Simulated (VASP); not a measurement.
# Mg5SiN2 (P3m1) in VASP: single point with PBE

Aim: the single point of Mg5SiN2 with PBE.

Everything below comes from runs of VASP 6.6.1. Logs are shortened: lines on timing, memory, paths and dates and some standing lists are left out, and cuts for length are marked.

## 1. The cell of the first run

Symmetry: P3m1, No. 156, trigonal system. Conventional cell: a = 3.881 Å, b = 3.881 Å, c = 10.035 Å, α = 90.00°, β = 90.00°, γ = 120.00°. Within 2.7 Å of Mg (site symmetry 3m) lie 4 N at 2.02 to 2.57 Å. Within 2.7 Å of Mg (site symmetry 3m) lie 1 N at 2.07 Å and 3 Si at 2.57 Å. Within 3.0 Å of Mg (site symmetry 3m) lie 1 N at 2.28 Å and 3 Si at 2.52 Å and 3 Mg at 2.83 Å. Within 3.2 Å of Mg (site symmetry 3m) lie 3 N at 2.25 Å and 6 Mg at 2.96 to 3.11 Å and 1 Si at 3.20 Å. Mg (site symmetry 3m) has 3 N at 2.31 Å and 6 Mg at 2.83 to 2.88 Å and 1 Si at 2.88 Å within 3.1 Å. Within 3.3 Å of Si (site symmetry 3m) lie 8 Mg at 2.52 to 3.20 Å. Within 2.7 Å of N (site symmetry 3m) lie 5 Mg at 2.02 to 2.25 Å. N (site symmetry 3m) has 7 Mg at 2.28 to 2.57 Å within 3.0 Å.

## 2. Single point, PBE

File INCAR:

```
SYSTEM = Mg5SiN2
PREC     = Accurate       ! precision mode
ENCUT    = 600            ! plane-wave cutoff, eV
EDIFF    = 1E-6           ! SCF threshold, eV
ISMEAR   = 0              ! smearing method
SIGMA    = 0.2            ! smearing width, eV
LREAL    = .FALSE.        ! projectors in reciprocal space
LASPH    = .TRUE.         ! aspherical terms in the spheres
NELM     = 120            ! most SCF steps
ALGO     = Normal         ! electronic algorithm
ISIF     = 2              ! what is computed and relaxed
LWAVE    = .FALSE.        ! write WAVECAR
LCHARG   = .FALSE.        ! write CHGCAR
GGA      = PE             ! functional
NBANDS   = 22             ! bands
GGA_COMPAT= .FALSE.
```

File KPOINTS:

```
Automatic mesh
0
G
  6 6 2
  0 0 0
```

File POSCAR:

```
Mg5SiN2
1.0
    3.8811304632      0.0000000000      0.0000000000
   -1.9405652316      3.3611575765      0.0000000000
    0.0000000000      0.0000000000     10.0348367415
Mg Si N
5 1 2
Direct
    0.3333333333      0.6666666667      0.5351837484
    0.3333333333      0.6666666667      0.1276641490
    0.6666666667      0.3333333333      0.8868345857
    0.0000000000      1.0000000000      0.3200038706
    0.0000000000      0.0000000000      0.7148220969
    0.0000000000      1.0000000000      0.0015432807
    0.3333333333      0.6666666667      0.3343170745
    0.6666666667      0.3333333333      0.6596311941
```

Potentials or basis: VASP PAW PBE potentials, release 64 (Mg, Si, N).

Launch:

```console
> cat potpaw_PBE.64/Mg/POTCAR potpaw_PBE.64/Si/POTCAR potpaw_PBE.64/N/POTCAR > POTCAR
> mpirun -np 1 vasp_std > vasp.out
```

OUTCAR:

```text
SYSTEM = Mg5SiN2
   PREC = Accurate
   ENCUT = 600
   EDIFF = 1E-6
   ISMEAR = 0
   LREAL = .FALSE.
   LASPH = .TRUE.
   NELM = 120
   ISIF = 2
   GGA = PE

 ion  position               nearest neighbor table
   1  0.333  0.667  0.535-   7 2.02   8 2.57   8 2.57   8 2.57   5 2.88   5 2.88   5 2.88   4 3.11
                             4 3.11   4 3.11
   2  0.333  0.667  0.128-   7 2.07   6 2.57   6 2.57   6 2.57   4 2.96   4 2.96   4 2.96   3 3.30
                             3 3.30   3 3.30
   3  0.667  0.333  0.887-   8 2.28   6 2.52   6 2.52   6 2.52   5 2.83   5 2.83   5 2.83   2 3.30
                             2 3.30   2 3.30
   4  0.000  0.000  0.320-   7 2.25   7 2.25   7 2.25   2 2.96   2 2.96   2 2.96   1 3.11   1 3.11
                             1 3.11   6 3.20
   5  0.000  0.000  0.715-   8 2.31   8 2.31   8 2.31   3 2.83   3 2.83   3 2.83   1 2.88   1 2.88
                             1 2.88   6 2.88
   6  0.000  0.000  0.002-   3 2.52   3 2.52   3 2.52   2 2.57   2 2.57   2 2.57   5 2.88   4 3.20

   7  0.333  0.667  0.334-   1 2.02   2 2.07   4 2.25   4 2.25   4 2.25
   8  0.667  0.333  0.660-   3 2.28   5 2.31   5 2.31   5 2.31   1 2.57   1 2.57   1 2.57

  LATTYP: Found a hexagonal cell.
 ALAT       =     3.8811304632
 C/A-ratio  =     2.5855448140

  Lattice vectors:

 A1 = (   3.8811304632,   0.0000000000,   0.0000000000)
 A2 = (  -1.9405652316,   3.3611575765,   0.0000000000)
 A3 = (   0.0000000000,   0.0000000000,  10.0348367415)

Analysis of symmetry for initial positions (statically):
=====================================================================
 Subroutine PRICEL returns:
 Original cell was already a primitive cell.

 Routine SETGRP: Setting up the symmetry group for a
 hexagonal supercell.

 Subroutine GETGRP returns: Found  6 space group operations
 (whereof  6 operations were pure point group operations)
 out of a pool of 24 trial point group operations.

The static configuration has the point symmetry C_3v.

Analysis of symmetry for dynamics (positions and initial velocities):
=====================================================================
 Subroutine PRICEL returns:
 Original cell was already a primitive cell.

 Routine SETGRP: Setting up the symmetry group for a
 hexagonal supercell.

 Subroutine GETGRP returns: Found  6 space group operations
 (whereof  6 operations were pure point group operations)
 out of a pool of 24 trial point group operations.

[... 106 lines left out ...]
   NFREE  =      0    steps in history (QN), initial steepest desc. (CG)
   ISIF   =      2    stress and relaxation
   ISYM   =      2    0-nonsym 1-usesym 2-fastsym
   POTIM  = 0.5000    time-step for ionic-motion
   TEBEG  =    0.0;   TEEND  =   0.0 temperature during run
   PSTRESS=    0.0 pullay stress
   NELECT =      24.0000    total number of electrons
   NUPDOWN=      -1.0000    fix difference up-down
   EMIN   =  10.00;   EMAX   =-10.00  energy-range for DOS
   EFERMI =   0.00;   METHOD = LEGACY
   ISMEAR =     0;   SIGMA  =   0.20  broadening in eV -4-tet -1-fermi 0-gaus
   EFERMI_NEDOS =   21; number of points for ismear=-14 and -15
   IALGO  =     38    algorithm
   IMIX   =      4    mixing-type and parameters
     AMIX     =   0.40;   BMIX     =  1.00
     AMIX_MAG =   1.60;   BMIX_MAG =  1.00
  volume/ion in A,a.u.               =      16.36       110.42
  Fermi-wavevector in a.u.,A,eV,Ry     =   0.930021  1.757485 11.768211  0.864939
  Thomas-Fermi vector in A             =   2.056365
   LORBIT       =      0    0 simple, 1 ext, 2 COOP (PROOUT), +10 PAW based schemes
   GGA     = PE    functional components
   LHFCALC =     F    Hartree Fock is set to
   AEXX    =    0.0000 exact exchange contribution
   IVDW    =     0    specifies the selected vdW correction
   LEPSILON=     F    determine dielectric tensor
   LRPA    =     F    only Hartree local field effects (RPA)
 non-spin polarized calculation
 Gauss-broadening in eV      SIGMA  =   0.20
  energy-cutoff  :      600.00
  volume of cell :      130.91
 maximum number of plane-waves:      4416
 NGX is ok and might be reduce to    32

 number of electron      23.9999998 magnetization

 Free energy of the ion-electron system (eV)
  ---------------------------------------------------
  ext. energy  EPLUGINS =         0.00000000
  ---------------------------------------------------
  free energy    TOTEN  =       -31.30990665 eV

  energy without entropy =      -31.28178334  energy(sigma->0) =      -31.29584500

 E-fermi :   4.2353     XC(G=0):  -9.2537

 val. band max:        3.8604453683   @ k =   0.5000  -0.0000   0.0000
 cond. band min:       4.2956716433   @ k =   0.1667   0.0000   0.5000
 fundamental gap:      0.4352262750
 Fermi energy:         4.2352604407

 k-point     1 :       0.0000    0.0000    0.0000
  band No.  band energies     occupation
      1     -10.1979      2.00000
      2      -9.6095      2.00000
      3      -5.3108      2.00000
      4      -1.0473      2.00000
      5      -0.7577      2.00000
      6       1.3396      2.00000
[... 339 lines left out ...]
     21       9.9556      0.00000
     22      10.6681      0.00000

------------------------ aborting loop because EDIFF is reached ----------------------------------------

  FORCE on cell =-STRESS in cart. coord.  units (eV):
  Direction    XX          YY          ZZ          XY          YZ          ZX
  --------------------------------------------------------------------------------------
  -------------------------------------------------------------------------------------
  Total       -0.2245751     -0.2245751     -0.0100335      0.0000000     -0.0000000      0.0000000
  in kB       -2.7486198     -2.7486198     -0.1228016      0.0000000     -0.0000000      0.0000000
  external PRESSURE =      -1.8733471 kB  Pullay stress =       0.0000000 kB

 VOLUME and BASIS-vectors are now :
 -----------------------------------------------------------------------------
  energy-cutoff  :      600.00
  volume of cell :      130.91
      direct lattice vectors                 reciprocal lattice vectors
     3.881130463  0.000000000  0.000000000     0.257656889  0.148758274  0.000000000
    -1.940565232  3.361157577  0.000000000     0.000000000  0.297516548  0.000000000
     0.000000000  0.000000000 10.034836741     0.000000000  0.000000000  0.099652842

 POSITION                                       TOTAL-FORCE (eV/Angst)
 -----------------------------------------------------------------------------------
     -0.00000      2.24077      5.37048         0.000000     -0.000000      0.026209
     -0.00000      2.24077      1.28109         0.000000      0.000000      0.061474
      1.94057      1.12039      8.89924         0.000000      0.000000     -0.071993
      0.00000      0.00000      3.21119         0.000000      0.000000      0.032881
      0.00000      0.00000      7.17312         0.000000      0.000000     -0.053457
      0.00000      0.00000      0.01549         0.000000      0.000000      0.023251
     -0.00000      2.24077      3.35482         0.000000     -0.000000     -0.048759
      1.94057      1.12039      6.61929        -0.000000      0.000000      0.030395
 -----------------------------------------------------------------------------------
    total drift:                               -0.000000     -0.000000     -0.000261

  FREE ENERGIE OF THE ION-ELECTRON SYSTEM (eV)
  ---------------------------------------------------
  free  energy   TOTEN  =       -31.3099066533 eV

  energy  without entropy=      -31.2817833378  energy(sigma->0) =      -31.29584500
```

OSZICAR:

```text
N       E                     dE             d eps       ncg     rms          rms(c)
DAV:   1     0.769223755825E+02    0.76922E+02   -0.97766E+03   616   0.974E+02
DAV:   2    -0.254804408152E+02   -0.10240E+03   -0.95627E+02   772   0.162E+02
DAV:   3    -0.375382375186E+02   -0.12058E+02   -0.11917E+02   778   0.570E+01
DAV:   4    -0.377198903489E+02   -0.18165E+00   -0.18152E+00   718   0.772E+00
DAV:   5    -0.377215265742E+02   -0.16362E-02   -0.16361E-02   816   0.752E-01    0.129E+01
DAV:   6    -0.318680773836E+02    0.58534E+01   -0.27574E+01   758   0.266E+01    0.654E+00
DAV:   7    -0.313781981186E+02    0.48988E+00   -0.25669E+00   712   0.825E+00    0.317E+00
DAV:   8    -0.313281865611E+02    0.50012E-01   -0.42958E-01   718   0.361E+00    0.131E+00
DAV:   9    -0.313095628823E+02    0.18624E-01   -0.39238E-02   808   0.130E+00    0.376E-01
DAV:  10    -0.313094881679E+02    0.74714E-04   -0.69433E-03   760   0.568E-01    0.201E-01
DAV:  11    -0.313099551332E+02   -0.46697E-03   -0.20151E-03   748   0.279E-01    0.110E-01
DAV:  12    -0.313099084451E+02    0.46688E-04   -0.87940E-04   754   0.143E-01    0.297E-02
DAV:  13    -0.313099066253E+02    0.18198E-05   -0.11755E-04   778   0.649E-02    0.178E-02
DAV:  14    -0.313099062049E+02    0.42046E-06   -0.23614E-05   742   0.249E-02    0.619E-03
DAV:  15    -0.313099066533E+02   -0.44841E-06   -0.15236E-06   632   0.691E-03
   1 F= -.31309907E+02 E0= -.31295845E+02  d E =-.281233E-01
```

stdout:

```text
POSCAR found type information on POSCAR MgSiN
 POSCAR found :  3 types and       8 ions
 scaLAPACK will be used
 LDA part: xc-table for (Slater+PW92), standard interpolation
 POSCAR, INCAR and KPOINTS ok, starting setup
 FFT: planning ... GRIDC
 FFT: planning ... GRID_SOFT
 FFT: planning ... GRID
 WAVECAR not read
 entering main loop
```

It took 88 s on 1 thread of Intel Xeon (Emerald Rapids), shared host; peak memory 0.29 GiB.

Results:

* Free energy: -31.3099 eV
* Pressure: -0.2 GPa
* Largest force: 0.072 eV/Å
* Band gap on the k mesh: zero (bands 12 and 13 overlap by 1.06 eV)

Forces in eV/Å, atoms in the order of the input:
```
Mg   0.000  0.000  0.026
Mg   0.000  0.000  0.061
Mg   0.000  0.000 -0.072
Mg   0.000  0.000  0.033
Mg   0.000  0.000 -0.053
Si   0.000  0.000  0.023
N    0.000  0.000 -0.049
N    0.000  0.000  0.030
```

Stress tensor (GPa, compression positive):
```
-0.27  0.00  0.00
 0.00 -0.27  0.00
 0.00  0.00 -0.01
```

The gap in the log of VASP goes by the Fermi energy; the results here count the filled bands.